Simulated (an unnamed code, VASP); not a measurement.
# One calculation of WSe2, two programs

Contents of INCAR:

```
SYSTEM = WSe2
ALGO = Normal ; DIPOL = 0.5 0.5 0.393
EDIFF = 1E-7 ; ENCUT = 520
GGA = PE ; IDIPOL = 3
ISIF = 2 ; ISMEAR = 0
IVDW = 12 ; LASPH = .True.
LCHARG = .False. ; LDIPOL = .True.
LREAL = .False. ; LWAVE = .False.
NBANDS = 35 ; NELM = 60
PREC = Accurate ; SIGMA = 0.05
```

The input KPOINTS:

```
k-points
0
Gamma
  9 9 1
  0 0 0
```

Contents of POSCAR:

```
WSe2
1.0
    3.2854929709      0.0000000000      0.0000000000
   -1.6427464855      2.8453203767      0.0000000000
    0.0000000000      0.0000000000     24.2386466774
Se W
4 2
Direct
    0.3333333333      0.6666666667      0.1856539294
    0.3333333333      0.6666666667      0.3246601777
    1.0000000000      0.0000000000      0.4620440855
    1.0000000000      0.0000000000      0.6010503338
    0.6666666667      0.3333333333      0.2551570536
    0.6666666667      0.3333333333      0.5315472097
```

Input for the unnamed code:

```yaml
crystal:
  lattice:
    - [3.2854929709, 0.0, 0.0]
    - [-1.6427464855, 2.8453203767, 0.0]
    - [0.0, 0.0, 24.2386466774]
  atoms:
    - { symbol: Se, position: [0.3333333333, 0.6666666667, 0.1856539294] }
    - { symbol: W, position: [0.6666666667, 0.3333333333, 0.2551570536] }
    - { symbol: Se, position: [0.3333333333, 0.6666666667, 0.3246601777] }
    - { symbol: Se, position: [1.0, 0.0, 0.4620440855] }
    - { symbol: W, position: [0.6666666667, 0.3333333333, 0.5315472097] }
    - { symbol: Se, position: [1.0, 0.0, 0.6010503338] }
basis:
  ecutwfc: 420
kpoints:
  mp_grid: { grid: [9, 9, 1] }
hamiltonian:
  xc: pbe
  pseudopotentials: { kind: paw, paw: { folder: soft_1 } }
  dispersion: d3bj
scf:
  occupations: { method: gaussian, width: 0.05 }
output:
  forces: true
  eigenvalues: true
efield:
  axis: 3
  dipole_correction: true
  ramp_width: 0.04
```

Alike in both runs: task single point; functional PBE; dispersion D3(BJ); k mesh 9 × 9 × 1; occupations gaussian, width 0.05 eV; no spin polarisation.

|  | VASP | unnamed code |
| --- | --- | --- |
| version | VASP 6.6.1 | unnamed code |
| potentials or method | VASP PAW PBE potentials, release 64 (Se, W_sv) | scalar-relativistic, plane waves, PAW |
| plane-wave cutoff (eV) | 520 | 420 |
| valence electrons in the cell | 52 | 92 |

VASP gave:

| Property | Result |
| --- | --- |
| gap on the k mesh at the Fermi level (eV) | 1.56 |
| least direct gap on the mesh (eV) | 1.67 |
| rms of the force components (eV/Å) | 0.030 |

Which values does the unnamed code return?

gap on the k mesh at the Fermi level (eV): 1.56; least direct gap on the mesh (eV): 1.67; rms of the force components (eV/Å): 0.017.

VASP's potentials hold 52 valence electrons a cell and the unnamed code's 92, so a difference there can come from the potentials and not from the codes.

Neither program's run includes spin-orbit coupling.

Time and hardware:

- unnamed code: 18 s of wall time on 2 threads of an Arm Neoverse N1, started by `dft run input.yaml --threads 2 --pin off --max-ram 6144MiB --backend cpu --events-out ev --progress --plain --runs-dir out`.

Each time is that of a single run on a shared host, so it is rough. A time includes anything else that the run computed. The unnamed code was a development build.
